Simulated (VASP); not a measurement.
A run of VASP 6.6.1 is set up as follows.

File INCAR:

```
SYSTEM = Re
  PREC = Accurate
  ENCUT = 600
  EDIFF = 1E-6
  ISMEAR = 0
  SIGMA = 0.1
  LREAL = .False.
  LASPH = .True.
  NELM = 120
  ALGO = Normal
  ISIF = 2
  LWAVE = .False.
  LCHARG = .False.
  GGA = RE
  IVDW = 12
  NBANDS = 14
  GGA_COMPAT = .False.
```

The input KPOINTS:

```
Automatic mesh
0
Gamma
  6 6 4
  0 0 0
```

File POSCAR:

```
Re
1.0
    2.7653363785      0.0000000000      0.0000000000
   -1.3826681893      2.3948515538      0.0000000000
    0.0000000000      0.0000000000      4.4735766300
Re
2
Direct
    0.3333333333      0.6666666667      0.2500000000
    0.6666666667      0.3333333333      0.7500000000
```

Potentials or basis: VASP PAW PBE potentials, release 64 (Re).

The run is started by

```bash
$ cat potpaw_PBE.64/Re/POTCAR > POTCAR
$ mpirun -np 1 vasp_std > vasp.out
```

(1) Estimate the pressure.

(2) Estimate the dispersion energy per atom.

Results:

(1) -7.0 GPa.

(2) -1.181 eV.

Caveat: the k points lie up to 0.44 Å⁻¹ apart, too coarse for converged energies and pressures of a metal; the dispersion term is far too large for a dense solid, which distorts pressure and volume; the PAW data sets were made with another functional, which shifts forces and pressure a little.

Cost: the revPBE+D3(BJ) single point behind this (2 atoms in its input) took 13 s on one MPI rank of Intel Xeon Platinum 8259CL (Skylake/Cascade Lake). The host was shared with other jobs, which can slow a run.
